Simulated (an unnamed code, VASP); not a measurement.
**Two plane-wave programs on SiSe3Br**

```
CELL_PARAMETERS angstrom
3.33156 5.77043 0.00000
-3.33156 5.77043 0.00000
0.00000 0.00000 6.71895
ATOMIC_POSITIONS crystal
Br 0.33330 0.33340 0.49990
Si 0.00000 0.00000 0.33820
Se 0.00000 0.66010 0.23403
Se 0.33990 0.00000 0.23403
Se 0.66010 0.33990 0.23403
```

Alike in both runs: task single point; functional PBE; k mesh 3 × 3 × 3; occupations gaussian, width 0.0675 eV; no spin polarisation.

|  | VASP | unnamed code |
| --- | --- | --- |
| version | VASP 6.6.1 | unnamed code |
| potentials or method | VASP PAW PBE potentials, release 64 (Br, Si, Se), cutoff 500 eV | PAW plane waves |
| valence electrons in the cell | 29 | 59 |

|  | VASP | unnamed code | unnamed code less VASP |
| --- | --- | --- | --- |
| gap on the k mesh at the Fermi level (eV) | none | none | - |
| pressure (GPa) | -2.0 | -2.0 | -0.01 |
| traceless stress, the component that is largest in VASP (GPa) | 1.61 | 1.62 | +0.014 |
| rms of the force components (eV/Å) | 0.935 | 0.940 | +0.0051 |

Atom by atom the forces differ by 0.005 eV/Å (rms over components). A gap of «none» marks a metal or a gap that the smearing closes. VASP's potentials hold 29 valence electrons a cell and the unnamed code's 59, so a difference there can come from the potentials and not from the codes. The unnamed code's warnings: structure snapped to symmetry.

The k mesh is coarse, so the values compare programs but aren't converged.

Run times:

- unnamed code: 7.8 s of wall time on 1 thread of an Arm Neoverse V2, started by `dft run input.yaml --threads 1 --pin off --max-ram 2560MiB --backend cpu --events-out ev --progress --plain --runs-dir out`.

Each run was timed once on a host shared with other jobs, which can slow it. A run may also have computed things that aren't shown. The unnamed code was a development build.
